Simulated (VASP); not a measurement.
Runs of VASP 6.6.1 on BaTiO3. The structure is that of space group P4/mmm (No. 123), or close to it. The cells are those of the table. 

| cell | gap on the mesh (eV) | pressure (GPa) |
| --- | --- | --- |
| a = 4.313, b = 4.313, c = 3.675 Å, 5 atoms | (a) | (c) |
| a = 4.154, b = 4.154, c = 3.834 Å, 5 atoms | 1.90 | -3.0 |
| a = 3.834, b = 3.834, c = 4.314 Å, 5 atoms | (b) | 6.5 |
| a = 4.154, b = 4.154, c = 3.675 Å, 5 atoms | 1.89 | 6.8 |

Alike in all rows: task single point; level r2SCAN; potentials or basis VASP PAW PBE potentials, release 64 (Ba_sv, Ti_sv, O); no spin polarisation; k mesh 8 × 8 × 8; cutoff (eV) 520; smearing gaussian 0.05 eV.

Question: Fill in the values left out.

Answer: (a) 1.73; (b) 1.94; (c) -3.8.

Caveats: the PAW data sets were made with another functional, which shifts forces and pressure a little; spin-orbit coupling is left out, which moves the levels of the heavy elements; the stress differs along the axes, from -15 to 19 GPa (at least some runs); the stress differs along the axes, from -8 to 8 GPa (at least some runs); the stress differs along the axes, from -9 to 14 GPa (at least some runs); the stress differs along the axes, from -4 to 28 GPa (at least some runs).

A k mesh can miss the band edges, and the runs leave out spin-orbit coupling on Ba.

Time and hardware: 4 timed runs behind this (r2SCAN single point; inputs of 5 atoms) needed 8.5 to 14 min of wall time each, on one MPI rank of Intel Xeon 8259CL. Launch command: `mpirun -np 1 vasp_std > vasp.out`. The hosts were shared with other jobs.
